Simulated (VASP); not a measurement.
# Tc3Ge (Fm-3m) in VASP: further runs, part 2 of 2

VASP 6.6.1. The steps go on from the part before.

### 4 Single point, LDA

Contents of INCAR:

```
SYSTEM = Tc3Ge
PREC = Accurate
ENCUT = 500
EDIFF = 1E-6
ISMEAR = 1
SIGMA = 0.05
LREAL = .False.
LASPH = .True.
NELM = 120
ALGO = Normal
ISIF = 2
LWAVE = .False.
LCHARG = .False.
GGA = CA
NBANDS = 34
GGA_COMPAT = .False.
```

Contents of KPOINTS:

```
regular mesh
0
Gamma
  6 6 6
  0 0 0
```

Contents of POSCAR:

```
Tc3Ge
1.0
    0.0000000000      3.0569500000      3.0569500000
    3.0569500000      0.0000000000      3.0569500000
    3.0569500000      3.0569500000      0.0000000000
Tc Ge
3 1
Direct
    0.2500000000      0.2500000000      0.2500000000
    0.7500000000      0.7500000000      0.7500000000
    0.5000000000      0.5000000000      0.5000000000
    0.0000000000      0.0000000000      0.0000000000
```

Started as:

```bash
> cat potpaw_LDA.64/Tc_pv/POTCAR potpaw_LDA.64/Ge_d/POTCAR > POTCAR
> mpirun -np 1 vasp_std > vasp.out
```

It took 35 s on 1 thread of Intel Xeon 8259CL, shared host; peak memory 0.16 GiB.

Results (log left out):

* Free energy: -40.0997 eV
* Pressure: -10.1 GPa
* Band gap on the k mesh: zero (an odd number of electrons rules out a gap without spin polarisation)

Levels at points of the mesh, in eV from the Fermi level:
```
           k point  band 24  band 25  band 26  band 27  band 28  band 29
(0.00, 0.00, 0.00)     0.76     0.76     0.76     0.82     0.87     0.87
(0.50, 0.00, 0.00)    -1.36    -1.36    -0.99     0.62     0.62     0.81
(0.50, 0.50, 0.00)    -1.86    -0.43    -0.43    -0.33     0.29     0.57
```

Caveat: the cell stands under tension.

### 5 Single point, LDA

Contents of INCAR:

```
  ALGO = Normal
  EDIFF = 1E-6
  ENCUT = 500
  GGA_COMPAT = F
  ISIF = 2
  ISMEAR = 1
  LASPH = T
  LCHARG = F
  LREAL = F
  LWAVE = F
  NBANDS = 34
  NELM = 120
  PREC = Accurate
  SIGMA = 0.05
```

Contents of KPOINTS:

```
k-points
0
Gamma
  8 8 8
```

POSCAR is that of step 4.

Potentials or basis: VASP PAW LDA potentials, release 64 (Tc_pv, Ge_d).

Started as:

```bash
> cat potpaw_LDA.64/Tc_pv/POTCAR potpaw_LDA.64/Ge_d/POTCAR > POTCAR
> mpirun -np 1 vasp_std > vasp.out
```

OUTCAR:

```text
EDIFF = 1E-6
   ENCUT = 500
   ISIF = 2
   ISMEAR = 1
   LASPH = T
   LREAL = F
   NELM = 120
   PREC = Accurate

 ion  position               nearest neighbor table
   1  0.250  0.250  0.250-   4 2.65   4 2.65   4 2.65   3 2.65   3 2.65   3 2.65   4 2.65   3 2.65
                             2 3.06   2 3.06   2 3.06   2 3.06   2 3.06   2 3.06
   2  0.750  0.750  0.750-   3 2.65   3 2.65   3 2.65   4 2.65   4 2.65   4 2.65   4 2.65   3 2.65
                             1 3.06   1 3.06   1 3.06   1 3.06   1 3.06   1 3.06
[... 1094 lines left out ...]
  -------------------------------------------------------------------------------------
  Total       -3.7229904     -3.7229904     -3.7229904     -0.0000000      0.0000000     -0.0000000
  in kB     -104.4016830   -104.4016830   -104.4016830     -0.0000000      0.0000000     -0.0000000
  external PRESSURE =    -104.4016830 kB  Pullay stress =       0.0000000 kB

 VOLUME and BASIS-vectors are now :
 -----------------------------------------------------------------------------
  energy-cutoff  :      500.00
  volume of cell :       57.13
      direct lattice vectors                 reciprocal lattice vectors
     0.000000000  3.056950000  3.056950000    -0.163561720  0.163561720  0.163561720
     3.056950000  0.000000000  3.056950000     0.163561720 -0.163561720  0.163561720
     3.056950000  3.056950000  0.000000000     0.163561720  0.163561720 -0.163561720

 POSITION                                       TOTAL-FORCE (eV/Angst)
 -----------------------------------------------------------------------------------
      1.52848      1.52848      1.52848        -0.000000     -0.000000     -0.000000
      4.58542      4.58542      4.58542         0.000000      0.000000      0.000000
      3.05695      3.05695      3.05695        -0.000000     -0.000000      0.000000
      0.00000      0.00000      0.00000        -0.000000     -0.000000      0.000000
 -----------------------------------------------------------------------------------
    total drift:                                0.000000     -0.000000      0.000000

  FREE ENERGIE OF THE ION-ELECTRON SYSTEM (eV)
  ---------------------------------------------------
  free  energy   TOTEN  =       -40.1193797911 eV

  energy  without entropy=      -40.1200599552  energy(sigma->0) =      -40.11960651
```

stdout:

```text
POSCAR found type information on POSCAR TcGe
 POSCAR found :  2 types and       4 ions
 scaLAPACK will be used
 LDA part: xc-table for (Slater(with rela. corr.)+CA(PZ))
 , standard interpolation
 POSCAR, INCAR and KPOINTS ok, starting setup
 FFT: planning ... GRIDC
 FFT: planning ... GRID_SOFT
 FFT: planning ... GRID
 WAVECAR not read
 entering main loop
```

It took 61 s on 1 thread of Intel Xeon 8259CL, shared host; peak memory 0.18 GiB.

Results:

```
Free energy            : -40.1194 eV
Pressure               : -10.4 GPa
Band gap on the k mesh : zero (an odd number of electrons rules out a gap without spin polarisation)
```

Levels at points of the mesh, in eV from the Fermi level:
```tsv
k point	band 23	band 24	band 25	band 26	band 27	band 28	band 29	band 30	band 31	band 32
(0.00, 0.00, 0.00)	-2.73	0.86	0.86	0.86	0.92	1.00	1.00	1.75	1.75	4.62
(0.50, 0.00, 0.00)	-2.11	-1.26	-1.26	-0.89	0.75	0.75	0.92	0.92	1.36	3.68
(0.50, 0.50, 0.00)	-2.87	-1.73	-0.32	-0.32	-0.20	0.39	0.68	1.64	1.74	1.74
```

Caveat: the cell stands under tension.

### 6 Summary

```tsv
k mesh	gap on the mesh (eV)	pressure (GPa)
4 × 4 × 4	none	-10.4
5 × 5 × 5	none	-10.0
6 × 6 × 6	none	-10.1
8 × 8 × 8	none	-10.4
```

Alike in all rows: task single point; level LDA; potentials or basis VASP PAW LDA potentials, release 64 (Tc_pv, Ge_d); no spin polarisation; cell as given; cutoff (eV) 500; smearing methfessel-paxton 0.05 eV.

Caveats: some runs use coarse meshes; the cell stands under tension (at least some runs).

Total energies depend on the potentials used, so only differences within one code and one set of settings carry meaning.
